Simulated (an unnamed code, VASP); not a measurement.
# Two plane-wave programs on Hf

```xyz
2
Lattice="3.6343 0.0000 0.0000 -1.8172 2.7369 0.0000 0.0000 0.0000 4.2468" Properties=species:S:1:pos:R:3 pbc="T T T"
Hf    0.0000    1.8246    1.0617
Hf    1.8172    0.9123    3.1851
```

Change from the starting cell: strain +e along x and -e along y +0.0750, strain +e along z and -e/2 along x and y -0.1500.

Alike in both runs: task single point; functional PBEsol; k mesh 18 × 18 × 10; occupations gaussian, width 0.15 eV; no spin polarisation.

|  | VASP | unnamed code |
| --- | --- | --- |
| version | VASP 6.6.1 | unnamed code |
| potentials or method | VASP PAW PBE potentials, release 64 (Hf_pv) | scalar-relativistic, plane waves, PAW |
| plane-wave cutoff (eV) | 520 | 420 |
| valence electrons in the cell | 20 | 52 |

The unnamed code gave:

- gap on the k mesh at the Fermi level (eV): none
- pressure (GPa): 5.0
- traceless stress, the component that is largest in VASP (GPa): 13.88
- rms of the force components (eV/Å): 0.536

Question: Estimate VASP's values.

Answer: gap on the k mesh at the Fermi level (eV): none; pressure (GPa): 4.6; traceless stress, the component that is largest in VASP (GPa): 13.79; rms of the force components (eV/Å): 0.530.

VASP's potentials were made for PBE, not for PBEsol. Atom by atom the forces differ by 0.006 eV/Å (rms over components). A gap of «none» marks a metal or a gap that the smearing closes. VASP's potentials hold 20 valence electrons a cell and the unnamed code's 52, so a difference there can come from the potentials and not from the codes.

Spin-orbit coupling is off throughout.

Time and hardware:

- unnamed code: 80 s of wall time on 1 thread of an Arm Neoverse N1, started by `dft run input.yaml --threads 1 --pin off --max-ram 2048MiB --backend cpu --events-out ev --progress --plain --runs-dir out`.

Each run was timed once on a host shared with other jobs, which can slow it. A run may also have computed things that aren't shown. The unnamed code was a development build. These times show the scale of the cost.
